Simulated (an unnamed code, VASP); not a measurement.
## La4O: VASP beside the unnamed code

```
La O
1.0
    -3.58010    3.58010    3.08211
     3.58010   -3.58010    3.08211
     3.58010    3.58010   -3.08211
La O
4 1
Direct
  0.50000 0.76801 0.26801
  0.50000 0.23199 0.73199
  0.76801 0.50000 0.26801
  0.23199 0.50000 0.73199
  0.50000 0.50000 0.00000
```

Alike in both runs: task single point; functional PBE; k mesh 4 × 4 × 4; occupations gaussian, width 0.1 eV; no spin polarisation.

|  | VASP | unnamed code |
| --- | --- | --- |
| version | VASP 6.6.1 | unnamed code |
| potentials or method | VASP PAW PBE potentials, release 64 (La, O) | scalar-relativistic, plane waves, PAW |
| plane-wave cutoff (eV) | 520 | 420 |
| valence electrons in the cell | 50 | 50 |

|  | VASP | unnamed code | unnamed code less VASP |
| --- | --- | --- | --- |
| gap on the k mesh at the Fermi level (eV) | none | none | - |
| rms of the force components (eV/Å) | 5.778 | 5.773 | -0.0051 |

Atom by atom the forces differ by 0.005 eV/Å (rms over components). A gap of «none» marks a metal or a gap that the smearing closes.

Neither program's run includes spin-orbit coupling.

How long it took:

- unnamed code: 14 s of wall time on 1 thread of an Intel Xeon at 2.5 GHz (Skylake/Cascade Lake), started by `dft run input.yaml --threads 1 --pin off --max-ram 2560MiB --backend cpu --events-out ev --progress --plain --runs-dir out`.

Each run was timed once on a host shared with other jobs, which can slow it. A time includes anything else that the run computed. The unnamed code was a development build.
